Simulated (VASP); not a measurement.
# C (P6_3/mmc) in VASP: a series of runs

C is run at these levels: PBE; tasks: relaxation of cell and atoms.

Everything below comes from runs of VASP 6.6.1. Logs are shortened: lines on timing, memory, paths and dates and some standing lists are left out, and cuts for length are marked.

## Step 1: The cell of the first run

Symmetry: P6_3/mmc, No. 194, hexagonal system. Conventional cell: a = 2.120 Å, b = 2.120 Å, c = 3.462 Å, α = 90.00°, β = 90.00°, γ = 120.00°. C (site symmetry -6m2) has 12 C at 2.12 Å within 2.8 Å.

## Step 2: Relaxation of cell and atoms, PBE, target pressure 40 GPa, at which the enthalpy is minimised

Contents of INCAR:

```
ALGO     = Normal         # electronic algorithm
EDIFF    = 1E-7           # SCF threshold, eV
EDIFFG   = -0.03          # ionic threshold
ENCUT    = 600            # plane-wave cutoff, eV
GGA      = PE             # functional
GGA_COMPAT= F            
IBRION   = 2              # ionic algorithm
ISIF     = 3              # what is computed and relaxed
ISMEAR   = -1             # smearing method
LASPH    = T              # aspherical terms in the spheres
LCHARG   = F              # write CHGCAR
LREAL    = F              # projectors in reciprocal space
LWAVE    = F              # write WAVECAR
NELM     = 120            # most SCF steps
NELMIN   = 4            
NSW      = 80             # ionic steps
PREC     = Accurate       # precision mode
PSTRESS  = 400.0        
SIGMA    = 0.05           # smearing width, eV
```

Contents of KPOINTS:

```
k-points
0
Gamma
  13 13 7
```

Contents of POSCAR:

```
C
1.0
    2.1200000000      0.0000000000      0.0000000000
   -1.0600000000      1.8359738560      0.0000000000
    0.0000000000      0.0000000000      3.4619600000
C
2
Direct
    0.3333333333      0.6666666667      0.2500000000
    0.6666666667      0.3333333333      0.7500000000
```

Potentials or basis: VASP PAW PBE potentials, release 64 (C).

Started as:

```console
cat potpaw_PBE.64/C/POTCAR > POTCAR
mpirun -np 1 vasp_std > vasp.out
```

OUTCAR:

```text
EDIFF = 1E-7
   EDIFFG = -0.03
   ENCUT = 600
   GGA = PE
   IBRION = 2
   ISIF = 3
   ISMEAR = -1
   LASPH = T
   LREAL = F
   NELM = 120
   NELMIN = 4
   NSW = 80
   PREC = Accurate
   PSTRESS = 400.0

 ion  position               nearest neighbor table
   1  0.333  0.667  0.250-
   2  0.667  0.333  0.750-

  LATTYP: Found a hexagonal cell.
 ALAT       =     2.1200000000
 C/A-ratio  =     1.6330000000

  Lattice vectors:

 A1 = (   2.1200000000,   0.0000000000,   0.0000000000)
 A2 = (  -1.0600000000,   1.8359738560,   0.0000000000)
 A3 = (   0.0000000000,   0.0000000000,   3.4619600000)

Analysis of symmetry for initial positions (statically):
=====================================================================
 Subroutine PRICEL returns:
 Original cell was already a primitive cell.

 Routine SETGRP: Setting up the symmetry group for a
 hexagonal supercell.

 Subroutine GETGRP returns: Found 24 space group operations
 (whereof 12 operations were pure point group operations)
 out of a pool of 24 trial point group operations.

The static configuration has the point symmetry D_3d.
 The point group associated with its full space group is D_6h.

Analysis of symmetry for dynamics (positions and initial velocities):
=====================================================================
 Subroutine PRICEL returns:
 Original cell was already a primitive cell.

 Routine SETGRP: Setting up the symmetry group for a
 hexagonal supercell.

 Subroutine GETGRP returns: Found 24 space group operations
 (whereof 12 operations were pure point group operations)
 out of a pool of 24 trial point group operations.

The dynamic configuration has the point symmetry D_3d.
 The point group associated with its full space group is D_6h.

 Subroutine INISYM returns: Found 24 space group operations
 (whereof 12 operations are pure point group operations),
 and found     1 'primitive' translations

----------------------------------------------------------------------------------------

                                     Primitive cell

  volume of cell :      13.4749

  direct lattice vectors                    reciprocal lattice vectors
     2.120000000  0.000000000  0.000000000     0.471698113  0.272335033  0.000000000
    -1.060000000  1.835973856  0.000000000     0.000000000  0.544670065  0.000000000
     0.000000000  0.000000000  3.461960000     0.000000000  0.000000000  0.288853713

  length of vectors
     2.120000000  2.120000000  3.461960000     0.544670065  0.544670065  0.288853713

  position of ions in fractional coordinates (direct lattice)
     0.333333333  0.666666667  0.250000000
     0.666666667  0.333333333  0.750000000

  ion indices of the primitive-cell ions
   primitive index   ion index
                 1           1
                 2           2

----------------------------------------------------------------------------------------

 KPOINTS: k-points

Automatic generation of k-mesh.
 Grid dimensions read from file:
 generate k-points for:   13   13    7

 Generating k-lattice:

  Cartesian coordinates                     Fractional coordinates (reciprocal lattice)
     0.036284470  0.020948849  0.000000000     0.076923077 -0.000000000  0.000000000
     0.000000000  0.041897697  0.000000000     0.000000000  0.076923077  0.000000000
     0.000000000  0.000000000  0.041264816     0.000000000  0.000000000  0.142857143

  Length of vectors
     0.041897697  0.041897697  0.041264816

  Shift w.r.t. Gamma in fractional coordinates (k-lattice)
     0.000000000  0.000000000  0.000000000

 Subroutine IBZKPT returns following result:
 ===========================================

 Found     84 irreducible k-points:

 Following reciprocal coordinates:
            Coordinates               Weight
  0.000000  0.000000  0.000000      1.000000
  0.076923  0.000000  0.000000      6.000000
  0.153846  0.000000  0.000000      6.000000
  0.230769  0.000000  0.000000      6.000000
  0.307692  0.000000  0.000000      6.000000
  0.384615  0.000000  0.000000      6.000000
[... 16 lines left out ...]
  0.076923  0.000000  0.142857     12.000000
  0.153846  0.000000  0.142857     12.000000
 [... further k-points ...]
   k-points           NKPTS =     84   k-points in BZ     NKDIM =     84   number of bands    NBANDS=      8
   number of dos      NEDOS =    301   number of ions     NIONS =      2
   total plane-waves  NPLWV =   9072
   dimension x,y,z NGX =    18 NGY =   18 NGZ =   28
   dimension x,y,z NGXF=    36 NGYF=   36 NGZF=   56
   ions per type =               2
   NGX,Y,Z   is equivalent  to a cutoff of  14.12, 14.12, 13.45 a.u.
   NGXF,Y,Z  is equivalent  to a cutoff of  28.23, 28.23, 26.89 a.u.
 SYSTEM =  unknown system
   PREC   = accura    normal or accurate (medium, high low for compatibility)
   ISTART =      0    job   : 0-new  1-cont  2-samecut
   ICHARG =      2    charge: 1-file 2-atom 10-const
   ISPIN  =      1    spin polarized calculation?
   LNONCOLLINEAR =      F non collinear calculations
   LSORBIT =      F    spin-orbit coupling
   LASPH  =      T    aspherical Exc in radial PAW
   ENCUT  =  600.0 eV  44.10 Ry    6.64 a.u.   4.23  4.23  6.91*2*pi/ulx,y,z
   NELM   =    120;   NELMIN=  4; NELMDL= -5     # of ELM steps
   EDIFF  = 0.1E-06   stopping-criterion for ELM
   LREAL  =      F    real-space projection
   EDIFFG = -.3E-01   stopping-criterion for IOM
   NSW    =     80    number of steps for IOM
   IBRION =      2    ionic relax: 0-MD 1-quasi-New 2-CG
   NFREE  =      1    steps in history (QN), initial steepest desc. (CG)
   ISIF   =      3    stress and relaxation
   ISYM   =      2    0-nonsym 1-usesym 2-fastsym
   POTIM  = 0.5000    time-step for ionic-motion
   TEBEG  =    0.0;   TEEND  =   0.0 temperature during run
   PSTRESS=  400.0 pullay stress
   NELECT =       8.0000    total number of electrons
   NUPDOWN=      -1.0000    fix difference up-down
   EMIN   =  10.00;   EMAX   =-10.00  energy-range for DOS
   EFERMI =   0.00;   METHOD = LEGACY
   ISMEAR =    -1;   SIGMA  =   0.05  broadening in eV -4-tet -1-fermi 0-gaus
   EFERMI_NEDOS =   21; number of points for ismear=-14 and -15
   IALGO  =     38    algorithm
   IMIX   =      4    mixing-type and parameters
     AMIX     =   0.40;   BMIX     =  1.00
     AMIX_MAG =   1.60;   BMIX_MAG =  1.00
  volume/ion in A,a.u.               =       6.74        45.47
  Fermi-wavevector in a.u.,A,eV,Ry     =   1.375931  2.600133 25.758365  1.893186
  Thomas-Fermi vector in A             =   2.501222
   LORBIT       =      0    0 simple, 1 ext, 2 COOP (PROOUT), +10 PAW based schemes
   GGA     = PE    functional components
   LHFCALC =     F    Hartree Fock is set to
   AEXX    =    0.0000 exact exchange contribution
   IVDW    =     0    specifies the selected vdW correction
   LEPSILON=     F    determine dielectric tensor
   LRPA    =     F    only Hartree local field effects (RPA)
 conjugate gradient relaxation of ions
 non-spin polarized calculation
  energy-cutoff  :      600.00
  volume of cell :       13.47
 maximum number of plane-waves:       466
 NGX is ok and might be reduce to    18

--------------------------------------- Ionic step        1  -------------------------------------------

 number of electron       8.0000000 magnetization

 Free energy of the ion-electron system (eV)
  ---------------------------------------------------
  ext. energy  EPLUGINS =         0.00000000
  ---------------------------------------------------
  free energy    TOTEN  =        -9.45409897 eV

  energy without entropy =       -9.44889952  energy(sigma->0) =       -9.45149924

 E-fermi :   8.6888     XC(G=0): -13.0895

 val. band max:        8.5821638134   @ k =   0.3077   0.1538   0.2857
 cond. band min:       8.7268650749   @ k =   0.2308   0.1538   0.4286
 fundamental gap:      0.1447012615
 Fermi energy:         8.6887807263

 k-point     1 :       0.0000    0.0000    0.0000
  band No.  band energies     occupation
      1     -11.1317      2.00000
      2      -0.9801      2.00000
      3      -0.7272      2.00000
      4      15.4047      0.00000
      5      15.4047      0.00000
      6      17.2716      0.00000
      7      17.2716      0.00000
      8      17.3754      0.00000
[... 243 lines left out ...]
 k-point    24 :       0.1538    0.0000    0.1429
  band No.  band energies     occupation
      1     -10.0342      2.00000
      2      -2.6821      2.00000
      3       2.9221      2.00000
      4      12.3138      0.00000
      5      14.1846      0.00000
      6      15.5617      0.00000
      7      16.4336      0.00000
      8      16.8782      0.00000

 [... further k-points ...]

------------------------ aborting loop because EDIFF is reached ----------------------------------------

  FORCE on cell =-STRESS in cart. coord.  units (eV):
  Direction    XX          YY          ZZ          XY          YZ          ZX
  --------------------------------------------------------------------------------------
  -------------------------------------------------------------------------------------
  Total        0.2680840      0.2680840      0.4065095      0.0000000      0.0000000     -0.0000000
  in kB       31.8755025     31.8755025     48.3344630      0.0000000      0.0000000     -0.0000000
  external PRESSURE =    -362.6381773 kB  Pullay stress =     400.0000000 kB
[... 93 lines left out ...]
  FREE ENERGIE OF THE ION-ELECTRON SYSTEM (eV)
  ---------------------------------------------------
  free  energy   TOTEN  =        -9.2078954490 eV

  energy  without entropy=       -9.2034572232  energy(sigma->0) =       -9.20567634

  enthalpy is  TOTEN    =        -6.3441970242 eV   P V=        2.8636984248

[... ionic steps 4 to 8 ...]

--------------------------------------- Ionic step        9  -------------------------------------------

 number of electron       8.0000000 magnetization

------------------------ aborting loop because EDIFF is reached ----------------------------------------

  FORCE on cell =-STRESS in cart. coord.  units (eV):
  Direction    XX          YY          ZZ          XY          YZ          ZX
  --------------------------------------------------------------------------------------
  -------------------------------------------------------------------------------------
  Total        2.7693708      2.7693708      2.9144261      0.0000000     -0.0000000      0.0000000
  in kB      387.4350625    387.4350624    407.7282995      0.0000000     -0.0000000      0.0000000
  external PRESSURE =      -5.8005252 kB  Pullay stress =     400.0000000 kB
[... 61 lines left out ...]
  enthalpy is  TOTEN    =        -6.3529827981 eV   P V=        2.8613272141

--------------------------------------- Ionic step       11  -------------------------------------------

 number of electron       8.0000000 magnetization

 Free energy of the ion-electron system (eV)
  ---------------------------------------------------
  ext. energy  EPLUGINS =         0.00000000
  ---------------------------------------------------
  free energy    TOTEN  =        -9.21332898 eV

  energy without entropy =       -9.21015134  energy(sigma->0) =       -9.21174016

 E-fermi :  11.2274     XC(G=0): -13.8973

 val. band max:       11.0581673143   @ k =   0.2308   0.1538   0.1429
 cond. band min:      11.2829671595   @ k =   0.2308   0.1538   0.4286
 fundamental gap:      0.2247998452
 Fermi energy:        11.2273956492

 k-point     1 :       0.0000    0.0000    0.0000
  band No.  band energies     occupation
      1     -11.0781      2.00000
      2       0.0588      2.00000
      3       1.3887      2.00000
      4      18.5856      0.00000
      5      18.5856      0.00000
      6      20.9919      0.00000
      7      20.9919      0.00000
      8      21.7193      0.00000
[... 243 lines left out ...]
 k-point    24 :       0.1538    0.0000    0.1429
  band No.  band energies     occupation
      1      -9.8671      2.00000
      2      -1.4718      2.00000
      3       5.0702      2.00000
      4      15.0413      0.00000
      5      17.0922      0.00000
      6      19.2390      0.00000
      7      20.4898      0.00000
      8      20.5937      0.00000

 [... further k-points ...]

------------------------ aborting loop because EDIFF is reached ----------------------------------------

  FORCE on cell =-STRESS in cart. coord.  units (eV):
  Direction    XX          YY          ZZ          XY          YZ          ZX
  --------------------------------------------------------------------------------------
  -------------------------------------------------------------------------------------
  Total        2.8006802      2.8006802      2.8199347      0.0000000      0.0000000     -0.0000000
  in kB      391.6673109    391.6673109    394.3600036      0.0000000      0.0000000     -0.0000000
  external PRESSURE =      -7.4351249 kB  Pullay stress =     400.0000000 kB
[... 17 lines left out ...]
  FREE ENERGIE OF THE ION-ELECTRON SYSTEM (eV)
  ---------------------------------------------------
  free  energy   TOTEN  =        -9.2133289810 eV

  energy  without entropy=       -9.2101513353  energy(sigma->0) =       -9.21174016

  enthalpy is  TOTEN    =        -6.3530645340 eV   P V=        2.8602644469

 reached required accuracy - stopping structural energy minimisation
```

It took 56 s on 1 thread of Intel Xeon 8481C, shared host; peak memory 0.12 GiB.

Results:

| Quantity | Value |
| --- | --- |
| Free energy | -9.2133 eV |
| Relaxed volume | 5.73 Å³/atom |
| Relaxed cell | a = 2.023 Å, b = 2.023 Å, c = 3.234 Å, α = 90.00°, β = 90.00°, γ = 120.00° |
| Space group after relaxing (to 0.1 Å) | P6_3/mmc (No. 194) |
| Energy change on relaxing (the run minimises the enthalpy) | +120.4 meV/atom |
| Ionic steps | 11 |
| Pressure after relaxing | 39.3 GPa |
| Band gap on the k mesh | zero (bands 4 and 5 overlap by 12.14 eV) |

The path:
```tsv
step	energy change (eV)	largest force (eV/Å)	pressure (GPa)	volume (Å³)
1	0.0000	0.0000	3.74	13.47
2	0.4857	0.0000	62.03	10.71
3	0.2462	0.0000	40.16	11.47
4	0.2368	0.0000	39.16	11.51
5	0.2377	0.0000	38.99	11.47
6	0.2737	0.0000	44.53	11.36
7	0.2594	0.0000	42.15	11.40
8	0.2461	0.0000	40.08	11.44
9	0.2419	0.0000	39.42	11.45
10	0.2398	0.0000	39.13	11.46
11	0.2408	0.0000	39.26	11.46
```

Final structure:
```cif
data_structure
_symmetry_space_group_name_H-M 'P 1'
_symmetry_Int_Tables_number 1
_cell_length_a 2.0226
_cell_length_b 2.0226
_cell_length_c 3.2337
_cell_angle_alpha 90.000
_cell_angle_beta 90.000
_cell_angle_gamma 120.000
_cell_volume 11.46
loop_
_atom_site_label
_atom_site_type_symbol
_atom_site_fract_x
_atom_site_fract_y
_atom_site_fract_z
_atom_site_occupancy
C1 C 0.33333 0.66667 0.25000 1
C2 C 0.66667 0.33333 0.75000 1
```

Caveat: the cell is relaxed towards a set pressure, so the run minimises the enthalpy, not the energy.

## Step 3: Relaxation of cell and atoms, PBE, target pressure 20 GPa, at which the enthalpy is minimised

Contents of INCAR:

```
PREC = Accurate
ENCUT = 600
EDIFF = 1E-7
ISMEAR = -1
SIGMA = 0.05
LREAL = False
LASPH = True
NELM = 120
ALGO = Normal
ISIF = 3
LWAVE = False
LCHARG = False
GGA = PE
IBRION = 2
NSW = 80
EDIFFG = -0.03
PSTRESS = 200.0
GGA_COMPAT = False
NELMIN = 4
```

Contents of KPOINTS:

```
Automatic mesh
0
Gamma
  13 13 7
```

POSCAR is that of step 2.

Potentials or basis: VASP PAW PBE potentials, release 64 (C).

Started as:

```console
cat potpaw_PBE.64/C/POTCAR > POTCAR
mpirun -np 1 vasp_std > vasp.out
```

Run time: 1.8 min. Hardware: 1 thread of Intel Xeon 8481C, shared host; peak memory 0.12 GiB.

The run converged. Its results:

* Free energy: -11.8484 eV
* Relaxed volume: 5.68 Å³/atom
* Relaxed cell: a = 2.423 Å, b = 2.423 Å, c = 2.235 Å, α = 90.00°, β = 90.00°, γ = 120.00°
* Space group after relaxing (to 0.1 Å): P6_3/mmc (No. 194)
* Energy change on relaxing (the run minimises the enthalpy): -1197.2 meV/atom
* Ionic steps: 23
* Pressure after relaxing: 20.2 GPa
* Band gap on the k mesh: zero (bands 4 and 5 overlap by 8.42 eV)

Stress tensor (GPa, compression positive):
```
20.59  0.00  0.00
 0.00 20.59  0.00
 0.00  0.00 19.28
```

The path:
```
step  energy change (eV)  largest force (eV/Å)  pressure (GPa)  volume (Å³)
   1              0.0000                0.0000            3.74        13.47
   2              0.1057                0.0000           23.90        12.18
   3              0.0766                0.0000           19.92        12.40
   4              0.0776                0.0000           19.79        12.37
   5              0.0847                0.0000           20.89        12.31
   6              0.0887                0.0000           26.87        12.16
   7             -0.0339                0.0000           31.27        11.80
   8             -1.6413                0.0000           31.05        10.88
   9              2.2508                0.0000          278.76         8.10
  10             -1.8791                0.0000           90.76         9.81
  11             -2.0310                0.0000           74.69        10.07
  12             -2.0569                0.0000           71.15        10.13
  13             -2.0038                0.0000           47.41        10.52
  14             -2.0778                0.0000           66.80        10.20
  15             -2.1080                0.0000           63.14        10.27
  16             -2.1896                0.0000           52.67        10.49
  17             -2.3139                0.0000           34.07        10.93
  18             -2.4312                0.0000            5.93        11.86
  19             -2.3952                0.0000           17.79        11.41
  20             -2.3921                0.0000           18.55        11.39
  21             -2.3936                0.0000           18.86        11.39
  22             -2.3951                0.0000           19.46        11.38
  23             -2.3943                0.0000           20.15        11.36
```

Final structure:
```xyz
2
Lattice="2.4225 0.0000 0.0000 -1.2113 2.0980 0.0000 0.0000 0.0000 2.2351" Properties=species:S:1:pos:R:3 pbc="T T T"
C     0.0000    1.3986    0.5588
C     1.2113    0.6993    1.6763
```

Levels at points of the mesh, in eV from the Fermi level:
| k point | band 1 | band 2 | band 3 | band 4 | band 5 | band 6 | band 7 | band 8 |
| --- | --- | --- | --- | --- | --- | --- | --- | --- |
| (0.00, 0.00, 0.00) | -21.70 | -2.19 | -0.60 | -0.60 | 6.28 | 6.53 | 6.53 | 13.47 |

Caveat: the cell is relaxed towards a set pressure, so the run minimises the enthalpy, not the energy; the volume moved by over 15 % at a fixed basis, so the end points are rough.

The gap in the log of VASP goes by the Fermi energy; the results here count the filled bands.